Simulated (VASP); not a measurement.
# Hf8HN8 (a cell with a defect) in VASP: a series of runs

Hf8HN8 (a cell with a defect) is run at these levels: PBE; tasks: single point.

Program: VASP 6.6.1. These are calculated values, not measurements. Logs are shortened: lines on timing, memory, paths and dates and some standing lists are left out, and cuts for length are marked.

**1. The cell of the first run**

The cell holds a defect, 17 atoms: a = 6.432 Å, b = 6.432 Å, c = 6.432 Å, α = 60.00°, β = 60.00°, γ = 60.00°.

**2. Single point, PBE**

Input file INCAR:

```
SYSTEM = Hf8HN8
PREC = Accurate
ENCUT = 520
EDIFF = 1E-6
ISMEAR = 1
SIGMA = 0.1
LREAL = Auto
LASPH = .TRUE.
NELM = 80
ALGO = Normal
ISIF = 2
LWAVE = .FALSE.
LCHARG = .FALSE.
GGA = PE
NBANDS = 74
```

Input file KPOINTS:

```
regular mesh
0
G
  4 4 4
  0 0 0
```

Input file POSCAR:

```
Hf8HN8
1.0
    0.0000000000      4.5478633500      4.5478633500
    4.5478633500      0.0000000000      4.5478633500
    4.5478633500      4.5478633500      0.0000000000
Hf N H
8 8 1
Direct
    0.0004727495     -0.0010767694     -0.0054482728
    0.0004820945     -0.0010975484      0.5053583019
    0.0017685228      0.5003202218     -0.0013445875
    0.0024795160      0.5014619667      0.4977202096
    0.4997160920      0.0012829101     -0.0008158776
    0.5024164809      0.0010911717      0.4979616417
    0.5027557611      0.5026829797     -0.0063303353
    0.5027679647      0.5026030520      0.5002335877
    0.2549459847      0.2543984748      0.2475244776
    0.2548907939      0.2544057310      0.7425452878
    0.2758695465      0.7148840565      0.2542930407
    0.2508085473      0.7501700771      0.7491522365
    0.7165043778      0.2750790654      0.2538440387
    0.7511536159      0.2494659388      0.7493716802
    0.7511680183      0.7503911700      0.2470723972
    0.7512070476      0.7503758881      0.7507193460
    0.0665572988      0.0631708734      0.1847536822
```

Potentials or basis: VASP PAW PBE potentials, release 64 (Hf_pv, N, H).

On the command line:

```console
$ cat potpaw_PBE.64/Hf_pv/POTCAR potpaw_PBE.64/N/POTCAR potpaw_PBE.64/H/POTCAR > POTCAR
$ mpirun -np 1 vasp_std > vasp.out
```

OUTCAR:

```text
SYSTEM = Hf8HN8
   PREC = Accurate
   ENCUT = 520
   EDIFF = 1E-6
   ISMEAR = 1
   LREAL = Auto
   LASPH = .TRUE.
   NELM = 80
   ISIF = 2
   GGA = PE

 ion  position               nearest neighbor table
   1  0.000  0.999  0.995-  17 1.75  12 2.25  14 2.25  15 2.26  10 2.32  11 2.44  13 2.44   2 3.15
                             3 3.19   5 3.20   7 3.21   6 3.21   4 3.21   4 3.22   7 3.22   6 3.22
   2  0.000  0.999  0.505-  17 1.75  12 2.25  14 2.25  16 2.26   9 2.32  11 2.44  13 2.44   1 3.15
                             3 3.19   5 3.20   8 3.21   6 3.21   4 3.21   4 3.22   6 3.22   8 3.22
   3  0.002  0.500  0.999-  15 2.27  16 2.27  12 2.27  10 2.28   9 2.28  13 2.33  17 2.34   1 3.19
                             2 3.19   5 3.21   7 3.21   8 3.21   4 3.22   4 3.22   8 3.22   7 3.22
   4  0.002  0.501  0.498-  11 2.22  10 2.26   9 2.26  16 2.28  15 2.28  14 2.29   7 3.20   8 3.20
                             1 3.21   2 3.21   6 3.21   3 3.22   3 3.22   6 3.22   2 3.22   1 3.22
   5  0.500  0.001  0.999-  15 2.27  16 2.27  14 2.27   9 2.28  10 2.28  17 2.32  11 2.33   1 3.20
                             2 3.20   3 3.21   7 3.21   8 3.22   6 3.22   6 3.22   8 3.22   7 3.22
   6  0.502  0.001  0.498-  13 2.23  10 2.26   9 2.26  16 2.28  15 2.28  12 2.29   7 3.20   8 3.20
                             1 3.21   2 3.21   4 3.21   5 3.22   5 3.22   4 3.22   2 3.22   1 3.22
   7  0.503  0.503  0.994-  11 2.16  13 2.16   9 2.26  16 2.26  12 2.26  14 2.26   8 3.17   6 3.20
                             4 3.20   1 3.21   3 3.21   5 3.21   5 3.22   3 3.22   1 3.22   4 3.23
   8  0.503  0.503  0.500-  11 2.16  13 2.16  10 2.26  15 2.26  12 2.26  14 2.26   7 3.17   6 3.20
                             4 3.20   2 3.21   3 3.21   5 3.22   5 3.22   3 3.22   2 3.22   4 3.23
   9  0.255  0.254  0.248-   7 2.26   4 2.26   6 2.26   5 2.28   3 2.28   2 2.32
  10  0.255  0.254  0.743-   8 2.26   4 2.26   6 2.26   5 2.28   3 2.28   1 2.32
  11  0.276  0.715  0.254-   7 2.16   8 2.16   4 2.22   5 2.33   2 2.44   1 2.44
  12  0.251  0.750  0.749-   2 2.25   1 2.25   7 2.26   8 2.26   3 2.27   6 2.29
  13  0.717  0.275  0.254-   8 2.16   7 2.16   6 2.23   3 2.33   1 2.44   2 2.44
  14  0.751  0.249  0.749-   1 2.25   2 2.25   7 2.26   8 2.26   5 2.27   4 2.29
  15  0.751  0.750  0.247-   8 2.26   1 2.26   3 2.27   5 2.27   6 2.28   4 2.28
  16  0.751  0.750  0.751-   7 2.26   2 2.26   3 2.27   5 2.27   6 2.28   4 2.28
  17  0.067  0.063  0.185-   1 1.75   2 1.75   5 2.32   3 2.34

  LATTYP: Found a face centered cubic cell.
 ALAT       =     9.0957267000

  Lattice vectors:

 A1 = (   0.0000000000,   4.5478633500,   4.5478633500)
 A2 = (   4.5478633500,   0.0000000000,   4.5478633500)
 A3 = (   4.5478633500,   4.5478633500,   0.0000000000)

Analysis of symmetry for initial positions (statically):
=====================================================================
 Subroutine PRICEL returns:
 Original cell was already a primitive cell.

 Routine SETGRP: Setting up the symmetry group for a
 face centered cubic supercell.

 Subroutine GETGRP returns: Found  1 space group operations
 (whereof  1 operations were pure point group operations)
 out of a pool of 48 trial point group operations.

The static configuration has the point symmetry C_1 .

Analysis of symmetry for dynamics (positions and initial velocities):
=====================================================================
 Subroutine PRICEL returns:
 Original cell was already a primitive cell.

 Routine SETGRP: Setting up the symmetry group for a
 face centered cubic supercell.

 Subroutine GETGRP returns: Found  1 space group operations
 (whereof  1 operations were pure point group operations)
 out of a pool of 48 trial point group operations.

The dynamic configuration has the point symmetry C_1 .

 Subroutine INISYM returns: Found  1 space group operations
 (whereof  1 operations are pure point group operations),
 and found     1 'primitive' translations

----------------------------------------------------------------------------------------

                                     Primitive cell

  volume of cell :     188.1275

  direct lattice vectors                    reciprocal lattice vectors
     0.000000000  4.547863350  4.547863350    -0.109941738  0.109941738  0.109941738
     4.547863350  0.000000000  4.547863350     0.109941738 -0.109941738  0.109941738
     4.547863350  4.547863350  0.000000000     0.109941738  0.109941738 -0.109941738

  length of vectors
     6.431650029  6.431650029  6.431650029     0.190424676  0.190424676  0.190424676

  position of ions in fractional coordinates (direct lattice)
     0.000472749  0.998923231  0.994551727
     0.000482095  0.998902452  0.505358302
     0.001768523  0.500320222  0.998655412
     0.002479516  0.501461967  0.497720210
[... 47 lines left out ...]
     0.027485434  0.027485434 -0.027485434     0.000000000  0.000000000  0.250000000

  Length of vectors
     0.047606169  0.047606169  0.047606169

  Shift w.r.t. Gamma in fractional coordinates (k-lattice)
     0.000000000  0.000000000  0.000000000

 Subroutine IBZKPT returns following result:
 ===========================================

 Found     36 irreducible k-points:

 Following reciprocal coordinates:
            Coordinates               Weight
  0.000000  0.000000  0.000000      1.000000
  0.250000  0.000000  0.000000      2.000000
  0.000000  0.250000  0.000000      2.000000
  0.000000  0.000000  0.250000      2.000000
  0.250000  0.250000  0.250000      2.000000
  0.500000  0.000000  0.000000      1.000000
[... 16 lines left out ...]
  0.250000  0.500000  0.500000      2.000000
  0.500000  0.000000  0.250000      2.000000
 [... further k-points ...]
   k-points           NKPTS =     36   k-points in BZ     NKDIM =     36   number of bands    NBANDS=     74
   number of dos      NEDOS =    301   number of ions     NIONS =     17
   total plane-waves  NPLWV = 110592
   dimension x,y,z NGX =    48 NGY =   48 NGZ =   48
   dimension x,y,z NGXF=    96 NGYF=   96 NGZF=   96
   ions per type =               8   8   1
   NGX,Y,Z   is equivalent  to a cutoff of  12.41, 12.41, 12.41 a.u.
   NGXF,Y,Z  is equivalent  to a cutoff of  24.81, 24.81, 24.81 a.u.
 SYSTEM =  Hf8HN8
   PREC   = accura    normal or accurate (medium, high low for compatibility)
   ISTART =      0    job   : 0-new  1-cont  2-samecut
   ICHARG =      2    charge: 1-file 2-atom 10-const
   ISPIN  =      1    spin polarized calculation?
   LNONCOLLINEAR =      F non collinear calculations
   LSORBIT =      F    spin-orbit coupling
   LASPH  =      T    aspherical Exc in radial PAW
   ENCUT  =  520.0 eV  38.22 Ry    6.18 a.u.  11.96 11.96 11.96*2*pi/ulx,y,z
   NELM   =     80;   NELMIN=  2; NELMDL= -5     # of ELM steps
   EDIFF  = 0.1E-05   stopping-criterion for ELM
   LREAL  =      T    real-space projection
   EDIFFG = 0.1E-04   stopping-criterion for IOM
   NSW    =      0    number of steps for IOM
   IBRION =     -1    ionic relax: 0-MD 1-quasi-New 2-CG
   NFREE  =      0    steps in history (QN), initial steepest desc. (CG)
   ISIF   =      2    stress and relaxation
   ISYM   =      2    0-nonsym 1-usesym 2-fastsym
   POTIM  = 0.5000    time-step for ionic-motion
   TEBEG  =    0.0;   TEEND  =   0.0 temperature during run
   PSTRESS=    0.0 pullay stress
   NELECT =     121.0000    total number of electrons
   NUPDOWN=      -1.0000    fix difference up-down
   EMIN   =  10.00;   EMAX   =-10.00  energy-range for DOS
   EFERMI =   0.00;   METHOD = LEGACY
   ISMEAR =     1;   SIGMA  =   0.10  broadening in eV -4-tet -1-fermi 0-gaus
   EFERMI_NEDOS =   21; number of points for ismear=-14 and -15
   IALGO  =     38    algorithm
   IMIX   =      4    mixing-type and parameters
     AMIX     =   0.40;   BMIX     =  1.00
     AMIX_MAG =   1.60;   BMIX_MAG =  1.00
  volume/ion in A,a.u.               =      11.07        74.68
  Fermi-wavevector in a.u.,A,eV,Ry     =   1.413142  2.670452 27.170440  1.996971
  Thomas-Fermi vector in A             =   2.534818
   LORBIT       =      0    0 simple, 1 ext, 2 COOP (PROOUT), +10 PAW based schemes
   GGA     = PE    functional components
   LHFCALC =     F    Hartree Fock is set to
   AEXX    =    0.0000 exact exchange contribution
   IVDW    =     0    specifies the selected vdW correction
   LEPSILON=     F    determine dielectric tensor
   LRPA    =     F    only Hartree local field effects (RPA)
 non-spin polarized calculation
 Methfessel and Paxton  Order N= 1 SIGMA  =   0.10
  energy-cutoff  :      520.00
  volume of cell :      188.13
 maximum number of plane-waves:      5104
   NGX = 23   NGY = 23   NGZ = 23

 number of electron     121.0000003 magnetization

 Free energy of the ion-electron system (eV)
  ---------------------------------------------------
  ext. energy  EPLUGINS =         0.00000000
  ---------------------------------------------------
  free energy    TOTEN  =      -175.13992461 eV

  energy without entropy =     -175.13793080  energy(sigma->0) =     -175.13926001

 E-fermi :   8.2366     XC(G=0): -12.6756

 val. band max:        8.2360262800   @ k =  -0.2500   0.2500   0.0000
 cond. band min:       8.2397599612   @ k =   0.0000   0.2500   0.0000
 fundamental gap:      0.0037336811
 Fermi energy:         8.2366292316

 k-point     1 :       0.0000    0.0000    0.0000
  band No.  band energies     occupation
      1     -23.9015      2.00000
      2     -23.8861      2.00000
      3     -23.8754      2.00000
      4     -23.8665      2.00000
      5     -23.7434      2.00000
      6     -23.7196      2.00000
[... 1789 lines left out ...]
     71      11.2255      0.00000
     72      11.3642      0.00000

 [... further k-points ...]

 [bands above 72 left out]

------------------------ aborting loop because EDIFF is reached ----------------------------------------

  FORCE on cell =-STRESS in cart. coord.  units (eV):
  Direction    XX          YY          ZZ          XY          YZ          ZX
  --------------------------------------------------------------------------------------
  -------------------------------------------------------------------------------------
  Total        5.6541805      5.6619455      0.9446076     -2.1107565     -0.0875392      0.0915785
  in kB       48.1535194     48.2196497      8.0446992    -17.9761423     -0.7455226      0.7799235
  external PRESSURE =      34.8059561 kB  Pullay stress =       0.0000000 kB

 VOLUME and BASIS-vectors are now :
 -----------------------------------------------------------------------------
  energy-cutoff  :      520.00
  volume of cell :      188.13
      direct lattice vectors                 reciprocal lattice vectors
     0.000000000  4.547863350  4.547863350    -0.109941738  0.109941738  0.109941738
     4.547863350  0.000000000  4.547863350     0.109941738 -0.109941738  0.109941738
     4.547863350  4.547863350  0.000000000     0.109941738  0.109941738 -0.109941738

 POSITION                                       TOTAL-FORCE (eV/Angst)
 -----------------------------------------------------------------------------------
      9.06605      4.52524      4.54512         0.080724      0.051549     -0.140469
      6.84117      2.30049      4.54506        -0.050785     -0.081257     -0.138237
      6.81714      4.54979      2.28343        -0.039012      0.035845     -0.133407
      4.54414      2.27484      2.29186        -0.000569     -0.001697     -0.065120
      4.54999      6.81679      2.27848         0.018673     -0.019058     -0.123824
      2.26962      4.54958      2.28988         0.005305     -0.010361     -0.049717
[... 9 lines left out ...]
      6.82678      6.83056      6.82899         0.038336      0.028100     -0.074126
      1.12753      1.14293      0.58999         0.011486     -0.004397      1.732189
 -----------------------------------------------------------------------------------
    total drift:                               -0.002190      0.002599      0.001725

  FREE ENERGIE OF THE ION-ELECTRON SYSTEM (eV)
  ---------------------------------------------------
  free  energy   TOTEN  =      -175.1399246100 eV

  energy  without entropy=     -175.1379308045  energy(sigma->0) =     -175.13926001
```

It took 7.9 min on 1 thread of Intel Xeon 6975P-C (Granite Rapids), shared host; peak memory 0.52 GiB.

Results:

```yaml
Free_energy: -175.1399 eV
Pressure: 3.5 GPa
Largest_force: 1.732 eV/Å
Band_gap_on_the_k_mesh: zero (an odd number of electrons rules out a gap without spin polarisation)
```

Forces on the atoms (eV/Å):
```
Hf   0.081  0.052 -0.140
Hf  -0.051 -0.081 -0.138
Hf  -0.039  0.036 -0.133
Hf  -0.001 -0.002 -0.065
Hf   0.019 -0.019 -0.124
Hf   0.005 -0.010 -0.050
Hf  -0.003  0.033 -0.079
Hf  -0.030  0.002 -0.076
N    0.048  0.045 -0.020
N   -0.048 -0.049 -0.017
N    0.028 -0.026 -0.261
N    0.052 -0.051 -0.118
N   -0.049  0.051 -0.251
N   -0.034  0.032 -0.111
N   -0.029 -0.037 -0.074
N    0.038  0.028 -0.074
H    0.011 -0.004  1.732
```

Levels at points of the mesh, in eV from the Fermi level:
```
           k point  band 58  band 59  band 60  band 61  band 62  band 63
(0.00, 0.00, 0.00)    -2.94    -2.87    -1.01    -0.36    -0.31     0.70
(0.50, 0.00, 0.00)    -0.84    -0.64    -0.61    -0.47    -0.43     0.39
(0.00, 0.50, 0.00)    -0.83    -0.66    -0.58    -0.47    -0.43     0.39
(0.00, 0.00, 0.50)    -0.85    -0.76    -0.70    -0.57    -0.54     0.23
(0.50, 0.50, 0.50)    -0.85    -0.76    -0.70    -0.58    -0.54     0.23
(0.50, 0.50, 0.00)    -2.40    -0.07     0.88     1.00     1.18     1.33
(0.00, 0.50, 0.50)    -2.36    -0.70     0.87     1.06     1.12     1.23
(0.50, 0.00, 0.50)    -2.36    -0.71     0.87     1.06     1.12     1.23
```

Caveat: spin-orbit coupling is left out, which moves the levels of the heavy elements.

**3. Single point, PBE**

Input file INCAR:

```
PREC = Accurate
ENCUT = 520
EDIFF = 1E-6
ISMEAR = 1
SIGMA = 0.1
LREAL = Auto
LASPH = T
NELM = 100
ALGO = Normal
ISIF = 2
LWAVE = F
LCHARG = F
GGA = PE
NBANDS = 74
```

Input file KPOINTS:

```
regular mesh
0
Gamma
  4 4 4
```

Input file POSCAR:

```
Hf8HN8
1.0
    0.0000000000      4.5478633500      4.5478633500
    4.5478633500      0.0000000000      4.5478633500
    4.5478633500      4.5478633500      0.0000000000
Hf N H
8 8 1
Direct
    0.0043037793      0.0026005619     -0.0099229015
    0.0043231290      0.0025889080      0.5008475024
    0.0021394662      0.5006317967     -0.0024028866
    0.0019401418      0.5033501062      0.4963054794
    0.5017536422      0.0005837906     -0.0022100488
    0.5028894503      0.0013051184      0.4968697004
    0.5005471415      0.5003118662     -0.0047705919
    0.5006246505      0.5002968042      0.5017256070
    0.2528569817      0.2518661868      0.2484175344
    0.2528411501      0.2519044465      0.7447459915
    0.2883470542      0.7271909346      0.2411686358
    0.2530416838      0.7522552321      0.7462609887
    0.7281450090      0.2865481875      0.2415567302
    0.7537561567      0.2518998290      0.7461211428
    0.7488235107      0.7481834299      0.2479533603
    0.7488302172      0.7481281292      0.7529899728
   -0.0599570565     -0.0635237864      0.3106268573
```

Potentials or basis: VASP PAW PBE potentials, release 64 (Hf_pv, N, H).

On the command line:

```console
$ cat potpaw_PBE.64/Hf_pv/POTCAR potpaw_PBE.64/N/POTCAR potpaw_PBE.64/H/POTCAR > POTCAR
$ mpirun -np 1 vasp_std > vasp.out
```

Run time: 28 min. Hardware: 1 thread of Oxide Virtual Turin-like, shared host; peak memory 0.48 GiB.

Results (log left out):

```
Free energy            : -175.1403 eV
Pressure               : 3.5 GPa
Largest force          : 1.732 eV/Å
Band gap on the k mesh : zero (an odd number of electrons rules out a gap without spin polarisation)
```

Forces on the atoms (eV/Å):
```
Hf   0.082  0.053  0.139
Hf  -0.052 -0.082  0.138
Hf   0.005 -0.011  0.052
Hf   0.019 -0.021  0.123
Hf  -0.001 -0.002  0.066
Hf  -0.039  0.036  0.134
Hf  -0.003  0.033  0.080
Hf  -0.030  0.003  0.078
N    0.039  0.029  0.073
N   -0.029 -0.036  0.073
N    0.027 -0.026  0.260
N    0.052 -0.051  0.119
N   -0.049  0.052  0.250
N   -0.033  0.032  0.112
N   -0.048 -0.049  0.017
N    0.048  0.045  0.019
H    0.011 -0.004 -1.732
```

Stress tensor (GPa, compression positive):
```
 4.82 -1.80 -0.08
-1.80  4.82  0.08
-0.08  0.08  0.81
```

Levels at points of the mesh, in eV from the Fermi level:
| k point | band 57 | band 58 | band 59 | band 60 | band 61 | band 62 | band 63 | band 64 |
| --- | --- | --- | --- | --- | --- | --- | --- | --- |
| (0.00, 0.00, 0.00) | -2.95 | -2.94 | -2.87 | -1.01 | -0.36 | -0.31 | 0.70 | 1.84 |
| (0.50, 0.00, 0.00) | -2.13 | -0.83 | -0.66 | -0.58 | -0.47 | -0.43 | 0.39 | 0.56 |
| (0.00, 0.50, 0.00) | -2.13 | -0.84 | -0.64 | -0.61 | -0.47 | -0.43 | 0.39 | 0.54 |
| (0.00, 0.00, 0.50) | -2.81 | -0.85 | -0.76 | -0.70 | -0.58 | -0.54 | 0.23 | 0.53 |
| (0.50, 0.50, 0.50) | -2.81 | -0.85 | -0.76 | -0.70 | -0.57 | -0.54 | 0.23 | 0.53 |
| (0.50, 0.50, 0.00) | -3.49 | -2.40 | -0.07 | 0.88 | 1.00 | 1.18 | 1.33 | 1.55 |
| (0.00, 0.50, 0.50) | -2.78 | -2.36 | -0.70 | 0.87 | 1.06 | 1.12 | 1.23 | 1.67 |
| (0.50, 0.00, 0.50) | -2.78 | -2.36 | -0.71 | 0.87 | 1.06 | 1.12 | 1.23 | 1.67 |

Caveat: spin-orbit coupling is left out, which moves the levels of the heavy elements.
